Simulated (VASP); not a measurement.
# KF (F-43m) in VASP: further runs, part 2 of 2

VASP 6.6.1. The steps go on from the part before.

### Step 3. Single point, PBEsol

Contents of INCAR:

```
SYSTEM = KF
ALGO     = Normal         ! electronic algorithm
EDIFF    = 1E-6           ! SCF threshold, eV
ENCUT    = 600            ! plane-wave cutoff, eV
GGA      = PS             ! functional
GGA_COMPAT= .FALSE.      
ISIF     = 2              ! what is computed and relaxed
ISMEAR   = 0              ! smearing method
LASPH    = .TRUE.         ! aspherical terms in the spheres
LCHARG   = .TRUE.         ! write CHGCAR
LELF     = .TRUE.         ! ELF
LREAL    = .FALSE.        ! projectors in reciprocal space
LVHAR    = .TRUE.       
LWAVE    = .FALSE.        ! write WAVECAR
NBANDS   = 15             ! bands
NELM     = 120            ! most SCF steps
PREC     = Accurate       ! precision mode
SIGMA    = 0.01           ! smearing width, eV
```

Contents of KPOINTS:

```
k-points
0
G
  4 4 4
  0 0 0
```

Contents of POSCAR:

```
KF
1.0
    0.0000000000      2.9354014298      2.9354014298
    2.9354014298      0.0000000000      2.9354014298
    2.9354014298      2.9354014298      0.0000000000
K F
1 1
Direct
    0.0000000000      0.0000000000      0.0000000000
    0.2500000000      0.2500000000      0.2500000000
```

Potentials or basis: VASP PAW PBE potentials, release 64 (K_sv, F).

On the command line:

```bash
$ cat potpaw_PBE.64/K_sv/POTCAR potpaw_PBE.64/F/POTCAR > POTCAR
$ mpirun -np 1 vasp_std > vasp.out
```

OUTCAR:

```text
SYSTEM = KF
   EDIFF = 1E-6
   ENCUT = 600
   GGA = PS
   ISIF = 2
   ISMEAR = 0
   LASPH = .TRUE.
   LREAL = .FALSE.
   NELM = 120
   PREC = Accurate

 ion  position               nearest neighbor table
   1  0.000  0.000  0.000-   2 2.54   2 2.54   2 2.54   2 2.54
   2  0.250  0.250  0.250-   1 2.54   1 2.54   1 2.54   1 2.54

  LATTYP: Found a face centered cubic cell.
 ALAT       =     5.8708028596

  Lattice vectors:

 A1 = (   0.0000000000,   2.9354014298,   2.9354014298)
[... 311 lines left out ...]

------------------------ aborting loop because EDIFF is reached ----------------------------------------

  FORCE on cell =-STRESS in cart. coord.  units (eV):
  Direction    XX          YY          ZZ          XY          YZ          ZX
  --------------------------------------------------------------------------------------
  -------------------------------------------------------------------------------------
  Total       -0.0815747     -0.0815747     -0.0815747      0.0000000      0.0000000     -0.0000000
  in kB       -2.5836478     -2.5836478     -2.5836478      0.0000000      0.0000000     -0.0000000
  external PRESSURE =      -2.5836478 kB  Pullay stress =       0.0000000 kB

 VOLUME and BASIS-vectors are now :
 -----------------------------------------------------------------------------
  energy-cutoff  :      600.00
  volume of cell :       50.59
      direct lattice vectors                 reciprocal lattice vectors
     0.000000000  2.935401430  2.935401430    -0.170334454  0.170334454  0.170334454
     2.935401430  0.000000000  2.935401430     0.170334454 -0.170334454  0.170334454
     2.935401430  2.935401430  0.000000000     0.170334454  0.170334454 -0.170334454

 POSITION                                       TOTAL-FORCE (eV/Angst)
 -----------------------------------------------------------------------------------
      0.00000      0.00000      0.00000         0.000000      0.000000     -0.000000
      1.46770      1.46770      1.46770        -0.000000     -0.000000      0.000000
 -----------------------------------------------------------------------------------
    total drift:                               -0.000000     -0.000000     -0.000000

  FREE ENERGIE OF THE ION-ELECTRON SYSTEM (eV)
  ---------------------------------------------------
  free  energy   TOTEN  =        -8.3243302578 eV

  energy  without entropy=       -8.3243302578  energy(sigma->0) =       -8.32433026
```

OSZICAR:

```text
N       E                     dE             d eps       ncg     rms          rms(c)
DAV:   1     0.119449895680E+03    0.11945E+03   -0.84010E+03   240   0.111E+03
DAV:   2    -0.428622693371E+01   -0.12374E+03   -0.11088E+03   303   0.286E+02
DAV:   3    -0.954018642921E+01   -0.52540E+01   -0.52255E+01   324   0.536E+01
DAV:   4    -0.973347260596E+01   -0.19329E+00   -0.19328E+00   318   0.871E+00
DAV:   5    -0.973476521752E+01   -0.12926E-02   -0.12917E-02   331   0.861E-01    0.642E+00
DAV:   6    -0.836334318196E+01    0.13714E+01   -0.40980E+00   268   0.152E+01    0.395E+00
DAV:   7    -0.831511720535E+01    0.48226E-01   -0.11866E-01   263   0.257E+00    0.235E+00
DAV:   8    -0.831654882402E+01   -0.14316E-02   -0.79141E-02   296   0.264E+00    0.319E-01
DAV:   9    -0.832107008249E+01   -0.45213E-02   -0.91607E-03   278   0.601E-01    0.150E-01
DAV:  10    -0.832431981657E+01   -0.32497E-02   -0.25661E-03   247   0.402E-01    0.678E-02
DAV:  11    -0.832433818434E+01   -0.18368E-04   -0.52141E-04   317   0.176E-01    0.295E-02
DAV:  12    -0.832432571189E+01    0.12472E-04   -0.75026E-05   247   0.662E-02    0.434E-03
DAV:  13    -0.832433031889E+01   -0.46070E-05   -0.65219E-06   261   0.216E-02    0.353E-03
DAV:  14    -0.832433025780E+01    0.61091E-07   -0.39401E-07   218   0.573E-03
   1 F= -.83243303E+01 E0= -.83243303E+01  d E =-.287124E-33
```

stdout:

```text
POSCAR found type information on POSCAR K F
 POSCAR found :  2 types and       2 ions
 scaLAPACK will be used
 -----------------------------------------------------------------------------
|                                                                             |
|                                                                             |
|     You enforced a specific xc type in the INCAR file but a different       |
|     I HOPE YOU KNOW WHAT YOU ARE DOING!                                     |
|                                                                             |
 -----------------------------------------------------------------------------

 LDA part: xc-table for (Slater+PW92), standard interpolation
 POSCAR, INCAR and KPOINTS ok, starting setup
 FFT: planning ... GRIDC
 FFT: planning ... GRID_SOFT
 FFT: planning ... GRID
 WAVECAR not read
 entering main loop
```

Run time: 15 s. Hardware: 1 thread of Intel Xeon 8259CL, shared host; peak memory 0.2 GiB.

Results:

```yaml
Free_energy: -8.3243 eV
Pressure: -0.3 GPa
Band_gap_on_the_k_mesh: 5.21 eV, indirect (least direct gap 5.43 eV)
```

Levels at points of the mesh, in eV from the valence-band top:
```tsv
k point	band 4	band 5	band 6	band 7	band 8	band 9	band 10	band 11	band 12	band 13
(0.00, 0.00, 0.00)	-9.52	-9.52	-0.22	-0.22	-0.22	5.21	11.76	11.76	11.92	11.92
(0.50, 0.00, 0.00)	-9.57	-9.57	-0.27	-0.12	-0.12	8.08	9.23	10.91	10.91	13.00
(0.50, 0.50, 0.00)	-9.64	-9.53	-0.46	0.00	0.00	8.34	8.40	12.29	12.92	13.03
```

Caveat: the k points lie up to 0.46 Å⁻¹ apart; the PAW data sets were made with another functional, which shifts forces and pressure a little.

### Step 4. Single point, LDA

Contents of INCAR:

```
PREC     = Accurate       # precision mode
ENCUT    = 600            # plane-wave cutoff, eV
EDIFF    = 1E-6           # SCF threshold, eV
ISMEAR   = 0              # smearing method
SIGMA    = 0.01           # smearing width, eV
LREAL    = False          # projectors in reciprocal space
LASPH    = True           # aspherical terms in the spheres
NELM     = 120            # most SCF steps
ALGO     = Normal         # electronic algorithm
ISIF     = 2              # what is computed and relaxed
LWAVE    = False          # write WAVECAR
LCHARG   = False          # write CHGCAR
GGA      = CA             # functional
NBANDS   = 15             # bands
GGA_COMPAT= False
```

Contents of KPOINTS:

```
Automatic mesh
0
Gamma
  4 4 4
```

POSCAR is that of step 3.

Potentials or basis: VASP PAW LDA potentials, release 64 (K_sv, F).

On the command line:

```bash
$ cat potpaw_LDA.64/K_sv/POTCAR potpaw_LDA.64/F/POTCAR > POTCAR
$ mpirun -np 1 vasp_std > vasp.out
```

OUTCAR:

```text
PREC = Accurate
   ENCUT = 600
   EDIFF = 1E-6
   ISMEAR = 0
   LREAL = False
   LASPH = True
   NELM = 120
   ISIF = 2
   GGA = CA

 ion  position               nearest neighbor table
   1  0.000  0.000  0.000-   2 2.54   2 2.54   2 2.54   2 2.54
   2  0.250  0.250  0.250-   1 2.54   1 2.54   1 2.54   1 2.54

  LATTYP: Found a face centered cubic cell.
 ALAT       =     5.8708028596

  Lattice vectors:

 A1 = (   0.0000000000,   2.9354014298,   2.9354014298)
[... 311 lines left out ...]

------------------------ aborting loop because EDIFF is reached ----------------------------------------

  FORCE on cell =-STRESS in cart. coord.  units (eV):
  Direction    XX          YY          ZZ          XY          YZ          ZX
  --------------------------------------------------------------------------------------
  -------------------------------------------------------------------------------------
  Total       -0.6394230     -0.6394230     -0.6394230     -0.0000000     -0.0000000     -0.0000000
  in kB      -20.2519268    -20.2519268    -20.2519268     -0.0000000     -0.0000000     -0.0000000
  external PRESSURE =     -20.2519268 kB  Pullay stress =       0.0000000 kB

 VOLUME and BASIS-vectors are now :
 -----------------------------------------------------------------------------
  energy-cutoff  :      600.00
  volume of cell :       50.59
      direct lattice vectors                 reciprocal lattice vectors
     0.000000000  2.935401430  2.935401430    -0.170334454  0.170334454  0.170334454
     2.935401430  0.000000000  2.935401430     0.170334454 -0.170334454  0.170334454
     2.935401430  2.935401430  0.000000000     0.170334454  0.170334454 -0.170334454

 POSITION                                       TOTAL-FORCE (eV/Angst)
 -----------------------------------------------------------------------------------
      0.00000      0.00000      0.00000         0.000000      0.000000      0.000000
      1.46770      1.46770      1.46770        -0.000000     -0.000000     -0.000000
 -----------------------------------------------------------------------------------
    total drift:                                0.000000      0.000000      0.000000

  FREE ENERGIE OF THE ION-ELECTRON SYSTEM (eV)
  ---------------------------------------------------
  free  energy   TOTEN  =        -8.7569695298 eV

  energy  without entropy=       -8.7569695298  energy(sigma->0) =       -8.75696953
```

OSZICAR:

```text
N       E                     dE             d eps       ncg     rms          rms(c)
DAV:   1     0.126830667901E+03    0.12683E+03   -0.83251E+03   240   0.111E+03
DAV:   2    -0.423368653751E+01   -0.13106E+03   -0.11592E+03   289   0.299E+02
DAV:   3    -0.100625159349E+02   -0.58288E+01   -0.57972E+01   338   0.567E+01
DAV:   4    -0.102700569717E+02   -0.20754E+00   -0.20753E+00   311   0.952E+00
DAV:   5    -0.102716074086E+02   -0.15504E-02   -0.15504E-02   331   0.993E-01    0.660E+00
DAV:   6    -0.886288176660E+01    0.14087E+01   -0.43390E+00   268   0.158E+01    0.388E+00
DAV:   7    -0.878880962779E+01    0.74072E-01   -0.13841E-01   248   0.260E+00    0.245E+00
DAV:   8    -0.875508303937E+01    0.33727E-01   -0.75904E-02   310   0.257E+00    0.369E-01
DAV:   9    -0.875571556838E+01   -0.63253E-03   -0.60777E-03   308   0.481E-01    0.137E-01
DAV:  10    -0.875700327744E+01   -0.12877E-02   -0.55735E-04   247   0.202E-01    0.466E-02
DAV:  11    -0.875696451035E+01    0.38767E-04   -0.13339E-04   310   0.916E-02    0.213E-02
DAV:  12    -0.875696980869E+01   -0.52983E-05   -0.65005E-06   254   0.224E-02    0.707E-03
DAV:  13    -0.875696952978E+01    0.27891E-06   -0.26691E-06   283   0.123E-02
   1 F= -.87569695E+01 E0= -.87569695E+01  d E =-.730627-104
```

stdout:

```text
POSCAR found type information on POSCAR K F
 POSCAR found :  2 types and       2 ions
 scaLAPACK will be used
 LDA part: xc-table for (Slater(with rela. corr.)+CA(PZ))
 , standard interpolation
 POSCAR, INCAR and KPOINTS ok, starting setup
 FFT: planning ... GRIDC
 FFT: planning ... GRID_SOFT
 FFT: planning ... GRID
 WAVECAR not read
 entering main loop
```

Run time: 10 s. Hardware: 1 thread of Intel Xeon 8259CL, shared host; peak memory 0.17 GiB.

What came out:

```
Free energy            : -8.7570 eV
Pressure               : -2.0 GPa
Band gap on the k mesh : 4.92 eV, indirect (least direct gap 5.15 eV)
```

Caveat: the k points lie up to 0.46 Å⁻¹ apart. A k mesh can miss the band edges.

### Step 5. Overview

| level | potentials or basis | gap on the mesh (eV) | pressure (GPa) |
| --- | --- | --- | --- |
| PBE | VASP PAW PBE potentials, release 64 (K_sv, F) | 5.16 | 0.9 |
| PBEsol | VASP PAW PBE potentials, release 64 (K_sv, F) | 5.21 | -0.3 |
| LDA | VASP PAW LDA potentials, release 64 (K_sv, F) | 4.92 | -2.0 |

Alike in all rows: task single point; no spin polarisation; cell as given; k mesh 4 × 4 × 4; cutoff (eV) 600; smearing gaussian 0.01 eV.

Caveats: all runs use coarse meshes; the PAW data sets were made with another functional, which shifts forces and pressure a little (some runs).

Total energies depend on the potentials used, so only differences within one code and one set of settings carry meaning.
